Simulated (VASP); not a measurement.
# Si3N4 (P31c) in VASP: a series of runs, part 2 of 2

VASP 6.6.1. Earlier steps stand in the parts before.

### Step 3. Single point, r2SCAN

This run uses another cell than the first one, of 10.45 Å³/atom, 0.977 times its volume.

File POSCAR:

```
Si3N4
1.0
    7.7523295384      0.0000000000      0.0000000000
   -3.8761647692      6.7137143188      0.0000000000
    0.0000000000      0.0000000000      5.6193093832
Si N
12 16
Direct
    0.0820409081      0.5695713112      0.1963076213
    0.4875304031      0.9179590919      0.1963076213
    0.9137212673      0.1671593706      0.9884820890
    0.5695713112      0.0820409081      0.6963076213
    0.0862787327      0.2534381033      0.4884820890
    0.1671593706      0.9137212673      0.4884820890
    0.4304286888      0.5124695969      0.1963076213
    0.7465618967      0.8328406294      0.4884820890
    0.9179590919      0.4875304031      0.6963076213
    0.5124695969      0.4304286888      0.6963076213
    0.8328406294      0.7465618967      0.9884820890
    0.2534381033      0.0862787327      0.9884820890
    0.3446659961      0.3902117556      0.4690321716
    0.0455457595      0.6553340039      0.4690321716
    0.3902117556      0.3446659961      0.9690321716
    0.6097882444      0.9544542405      0.4690321716
    0.0000000000      0.0000000000      0.9891472496
    0.9965865239      0.3148100526      0.7349236956
    0.0000000000      0.0000000000      0.4891472496
    0.6666666667      0.3333333333      0.6407436978
    0.6817764713      0.6851899474      0.2349236956
    0.6553340039      0.0455457595      0.9690321716
    0.9544542405      0.6097882444      0.9690321716
    0.3333333333      0.6666666667      0.1407436978
    0.0034134761      0.3182235287      0.2349236956
    0.3182235287      0.0034134761      0.7349236956
    0.6851899474      0.6817764713      0.7349236956
    0.3148100526      0.9965865239      0.2349236956
```

File INCAR.step1:

```
PREC = Accurate
ENCUT = 520
ISMEAR = -1
SIGMA = 0.02
LREAL = Auto
LASPH = T
NELM = 100
NBANDS = 84
GGA = PE
ALGO = Normal
EDIFF = 1E-4
LWAVE = T
LCHARG = F
```

File INCAR.step2:

```
PREC = Accurate
ENCUT = 520
EDIFF = 1E-6
ISMEAR = -1
SIGMA = 0.02
LREAL = Auto
LASPH = T
NELM = 100
ALGO = Normal
ISIF = 2
LWAVE = F
LCHARG = F
METAGGA = R2SCAN
LMIXTAU = T
NBANDS = 84
ISTART = 1
```

File KPOINTS:

```
regular mesh
0
Gamma
  6 6 4
```

Potentials or basis: VASP PAW PBE potentials, release 64 (Si, N).

On the command line:

```bash
$ cat potpaw_PBE.64/Si/POTCAR potpaw_PBE.64/N/POTCAR > POTCAR
$ cp INCAR.step1 INCAR
$ mpirun -np 1 vasp_std > vasp.out
$ cp INCAR.step2 INCAR
$ mpirun -np 1 vasp_std > vasp.out
```

OUTCAR:

```text
PREC = Accurate
   ENCUT = 520
   EDIFF = 1E-6
   ISMEAR = -1
   LREAL = Auto
   LASPH = T
   NELM = 100
   ISIF = 2
   METAGGA = R2SCAN
   ISTART = 1

 ion  position               nearest neighbor table
   1  0.082  0.570  0.196-  24 1.73  23 1.74  25 1.74  14 1.75   6 2.91   7 2.95   2 2.95   3 2.95
                             5 2.96   9 3.02   9 3.02  11 3.10
   2  0.488  0.918  0.196-  24 1.73  22 1.74  28 1.74  16 1.75   8 2.91   1 2.95   7 2.95  12 2.95
                             6 2.96   4 3.02   4 3.02   3 3.10
   3  0.914  0.167  0.988-  25 1.72  17 1.73  18 1.74  22 1.74   4 2.91   1 2.95   9 2.96  12 3.00
                            11 3.00   5 3.04   5 3.04   2 3.10
   4  0.570  0.082  0.696-  20 1.73  16 1.74  26 1.74  22 1.75   3 2.91  10 2.95   9 2.95   6 2.95
                            12 2.96   2 3.02   2 3.02   8 3.10
   5  0.086  0.253  0.488-  18 1.72  19 1.73  25 1.74  13 1.74   7 2.91   9 2.95   1 2.96   6 3.00
                             8 3.00   3 3.04   3 3.04  10 3.10
   6  0.167  0.914  0.488-  26 1.72  19 1.73  28 1.74  14 1.74   1 2.91   4 2.95   2 2.96   8 3.00
                             5 3.00  12 3.04  12 3.04   9 3.10
   7  0.430  0.512  0.196-  24 1.73  15 1.74  21 1.74  13 1.75   5 2.91   1 2.95   2 2.95  11 2.95
                             8 2.96  10 3.02  10 3.02  12 3.10
   8  0.747  0.833  0.488-  27 1.72  19 1.73  21 1.74  16 1.74   2 2.91  10 2.95   7 2.96   6 3.00
                             5 3.00  11 3.04  11 3.04   4 3.10
   9  0.918  0.488  0.696-  20 1.73  14 1.74  18 1.74  23 1.75  11 2.91  10 2.95   4 2.95   5 2.95
[... 9 lines left out ...]
  15  0.390  0.345  0.969-   7 1.74  12 1.74  10 1.75
  16  0.610  0.954  0.469-   4 1.74   8 1.74   2 1.75
  17  0.000  0.000  0.989-  12 1.73   3 1.73  11 1.73
  18  0.997  0.315  0.735-   5 1.72   3 1.74   9 1.74
[... 8 lines left out ...]
  27  0.685  0.682  0.735-   8 1.72  11 1.74  10 1.74
  28  0.315  0.997  0.235-  12 1.72   6 1.74   2 1.74

  LATTYP: Found a hexagonal cell.
 ALAT       =     7.7523295384
 C/A-ratio  =     0.7248542977

  Lattice vectors:

 A1 = (   7.7523295384,   0.0000000000,   0.0000000000)
 A2 = (  -3.8761647692,   6.7137143188,   0.0000000000)
 A3 = (   0.0000000000,   0.0000000000,   5.6193093832)

Analysis of symmetry for initial positions (statically):
=====================================================================
 Subroutine PRICEL returns:
 Original cell was already a primitive cell.

 Routine SETGRP: Setting up the symmetry group for a
 hexagonal supercell.

 Subroutine GETGRP returns: Found  6 space group operations
 (whereof  3 operations were pure point group operations)
 out of a pool of 24 trial point group operations.

The static configuration has the point symmetry C_3 .
 The point group associated with its full space group is C_3v.

Analysis of symmetry for dynamics (positions and initial velocities):
=====================================================================
 Subroutine PRICEL returns:
 Original cell was already a primitive cell.

 Routine SETGRP: Setting up the symmetry group for a
 hexagonal supercell.

 Subroutine GETGRP returns: Found  6 space group operations
 (whereof  3 operations were pure point group operations)
 out of a pool of 24 trial point group operations.

The dynamic configuration has the point symmetry C_3 .
 The point group associated with its full space group is C_3v.

[... 112 lines left out ...]
  0.333333  0.166667  0.000000     12.000000
[... 16 lines left out ...]
  0.333333  0.166667  0.500000     12.000000
  0.333333  0.333333  0.500000      2.000000
   k-points           NKPTS =     24   k-points in BZ     NKDIM =     24   number of bands    NBANDS=     84
   number of dos      NEDOS =    301   number of ions     NIONS =     28
   total plane-waves  NPLWV = 151200
   dimension x,y,z NGX =    60 NGY =   60 NGZ =   42
   dimension x,y,z NGXF=   120 NGYF=  120 NGZF=   84
   ions per type =              12  16
   NGX,Y,Z   is equivalent  to a cutoff of  12.87, 12.87, 12.43 a.u.
   NGXF,Y,Z  is equivalent  to a cutoff of  25.73, 25.73, 24.85 a.u.
 SYSTEM =  unknown system
   PREC   = accura    normal or accurate (medium, high low for compatibility)
   ISTART =      1    job   : 0-new  1-cont  2-samecut
   ICHARG =      0    charge: 1-file 2-atom 10-const
   ISPIN  =      1    spin polarized calculation?
   LNONCOLLINEAR =      F non collinear calculations
   LSORBIT =      F    spin-orbit coupling
   LASPH  =      T    aspherical Exc in radial PAW
   ENCUT  =  520.0 eV  38.22 Ry    6.18 a.u.  14.41 14.41 10.45*2*pi/ulx,y,z
   NELM   =    100;   NELMIN=  2; NELMDL=  0     # of ELM steps
   EDIFF  = 0.1E-05   stopping-criterion for ELM
   LREAL  =      T    real-space projection
   EDIFFG = 0.1E-04   stopping-criterion for IOM
   NSW    =      0    number of steps for IOM
   IBRION =     -1    ionic relax: 0-MD 1-quasi-New 2-CG
   NFREE  =      0    steps in history (QN), initial steepest desc. (CG)
   ISIF   =      2    stress and relaxation
   ISYM   =      2    0-nonsym 1-usesym 2-fastsym
   POTIM  = 0.5000    time-step for ionic-motion
   TEBEG  =    0.0;   TEEND  =   0.0 temperature during run
   PSTRESS=    0.0 pullay stress
   NELECT =     128.0000    total number of electrons
   NUPDOWN=      -1.0000    fix difference up-down
   EMIN   =  10.00;   EMAX   =-10.00  energy-range for DOS
   EFERMI =   0.00;   METHOD = LEGACY
   ISMEAR =    -1;   SIGMA  =   0.02  broadening in eV -4-tet -1-fermi 0-gaus
   EFERMI_NEDOS =   21; number of points for ismear=-14 and -15
   IALGO  =     38    algorithm
   IMIX   =      4    mixing-type and parameters
     AMIX     =   0.40;   BMIX     =  1.00
     AMIX_MAG =   1.60;   BMIX_MAG =  1.00
  volume/ion in A,a.u.               =      10.45        70.49
  Fermi-wavevector in a.u.,A,eV,Ry     =   1.242946  2.348827 21.019830  1.544914
  Thomas-Fermi vector in A             =   2.377278
   LORBIT       =      0    0 simple, 1 ext, 2 COOP (PROOUT), +10 PAW based schemes
   METAGGA = R2SCAN    functional components
   LHFCALC =     F    Hartree Fock is set to
   AEXX    =    0.0000 exact exchange contribution
   IVDW    =     0    specifies the selected vdW correction
   LEPSILON=     F    determine dielectric tensor
   LRPA    =     F    only Hartree local field effects (RPA)
 non-spin polarized calculation
  energy-cutoff  :      520.00
  volume of cell :      292.47
 maximum number of plane-waves:      7897
 NGX is ok and might be reduce to    60
   NGX = 29   NGY = 29   NGZ = 21

 number of electron     128.0000000 magnetization

 Free energy of the ion-electron system (eV)
  ---------------------------------------------------
  ext. energy  EPLUGINS =         0.00000000
  ---------------------------------------------------
  free energy    TOTEN  =      -288.24919365 eV

  energy without entropy =     -288.24919365  energy(sigma->0) =     -288.24919365

 E-fermi :   6.7331     XC(G=0): -11.3412

 val. band max:        6.2407345560   @ k =   0.3333   0.3333   0.0000
 cond. band min:      11.5779963724   @ k =   0.0000   0.0000   0.0000
 fundamental gap:      5.3372618164
 Fermi energy:         6.7330873894

 k-point     1 :       0.0000    0.0000    0.0000
  band No.  band energies     occupation
      1     -12.7328      2.00000
      2     -11.1425      2.00000
      3     -11.1425      2.00000
      4     -10.6680      2.00000
      5     -10.6680      2.00000
      6     -10.6071      2.00000
[... 1885 lines left out ...]
     75      13.9283      0.00000
     76      14.2065      0.00000
 [bands above 76 left out]

------------------------ aborting loop because EDIFF is reached ----------------------------------------

  FORCE on cell =-STRESS in cart. coord.  units (eV):
  Direction    XX          YY          ZZ          XY          YZ          ZX
  --------------------------------------------------------------------------------------
  -------------------------------------------------------------------------------------
  Total       -0.2635664     -0.2635664     -0.3691580      0.0000000      0.0000000      0.0000000
  in kB       -1.4438515     -1.4438515     -2.0222963      0.0000000      0.0000000      0.0000000
  external PRESSURE =      -1.6366665 kB  Pullay stress =       0.0000000 kB

 VOLUME and BASIS-vectors are now :
 -----------------------------------------------------------------------------
  energy-cutoff  :      520.00
  volume of cell :      292.47
      direct lattice vectors                 reciprocal lattice vectors
     7.752329538  0.000000000  0.000000000     0.128993484  0.074474423  0.000000000
    -3.876164769  6.713714319  0.000000000     0.000000000  0.148948846  0.000000000
     0.000000000  0.000000000  5.619309383     0.000000000  0.000000000  0.177957812

 POSITION                                       TOTAL-FORCE (eV/Angst)
 -----------------------------------------------------------------------------------
     -1.57174      3.82394      1.10311        -0.008008     -0.005218     -0.004884
      0.22134      6.16292      1.10311        -0.000515      0.009544     -0.004884
      6.43553      1.12226      5.55459         0.006006     -0.000291      0.002180
      4.09750      0.55080      3.91277        -0.000515     -0.009544     -0.004884
     -0.31351      1.70151      2.74493        -0.002751     -0.005347      0.002180
     -2.24586      6.13446      2.74493        -0.003255      0.005056      0.002180
[... 20 lines left out ...]
      2.66914      4.57725      4.12976         0.001516      0.003247     -0.002804
     -1.42242      6.69080      1.32011        -0.003570      0.000311     -0.002804
 -----------------------------------------------------------------------------------
    total drift:                                0.000006      0.000010      0.002630

  FREE ENERGIE OF THE ION-ELECTRON SYSTEM (eV)
  ---------------------------------------------------
  free  energy   TOTEN  =      -288.2491936541 eV

  energy  without entropy=     -288.2491936541  energy(sigma->0) =     -288.24919365
```

Run time: 23 min. Hardware: 1 thread of Intel Xeon 6975P-C (Granite Rapids), shared host; peak memory 0.64 GiB.

Results:

```yaml
Free_energy: -288.2492 eV
Pressure: -0.2 GPa
Largest_force: 0.011 eV/Å
Band_gap_on_the_k_mesh: 5.34 eV, indirect (least direct gap 5.40 eV)
```

Forces in eV/Å, atoms in the order of the input:
```
Si  -0.008 -0.005 -0.005
Si  -0.001  0.010 -0.005
Si   0.006  0.000  0.002
Si  -0.001 -0.010 -0.005
Si  -0.003 -0.005  0.002
Si  -0.003  0.005  0.002
Si   0.009 -0.004 -0.005
Si   0.006  0.000  0.002
Si   0.009  0.004 -0.005
Si  -0.008  0.005 -0.005
Si  -0.003  0.005  0.002
Si  -0.003 -0.005  0.002
N    0.003 -0.002  0.005
N   -0.003 -0.002  0.005
N   -0.003  0.002  0.005
N    0.000  0.003  0.005
N    0.000  0.000  0.000
N    0.002 -0.003 -0.003
N    0.000  0.000  0.000
N    0.000  0.000  0.002
N    0.002  0.003 -0.003
N    0.000 -0.003  0.005
N    0.003  0.002  0.005
N    0.000  0.000  0.002
N    0.002 -0.003 -0.003
N   -0.004  0.000 -0.003
N    0.002  0.003 -0.003
N   -0.004  0.000 -0.003
```

Levels at points of the mesh, in eV from the valence-band top:
```csv
k point,band 61,band 62,band 63,band 64,band 65,band 66,band 67,band 68
"(0.00, 0.00, 0.00)",-0.75,-0.73,-0.37,-0.06,5.34,5.34,5.62,6.11
"(0.50, 0.00, 0.00)",-0.87,-0.70,-0.57,0.00,5.64,5.92,6.03,6.36
"(0.00, 0.00, 0.50)",-1.02,-1.02,-0.51,-0.51,6.70,6.70,6.70,6.70
"(0.50, 0.00, 0.50)",-1.04,-1.04,-0.59,-0.59,5.98,5.98,6.28,6.28
```

Caveat: the PAW data sets were made with another functional, which shifts forces and pressure a little.
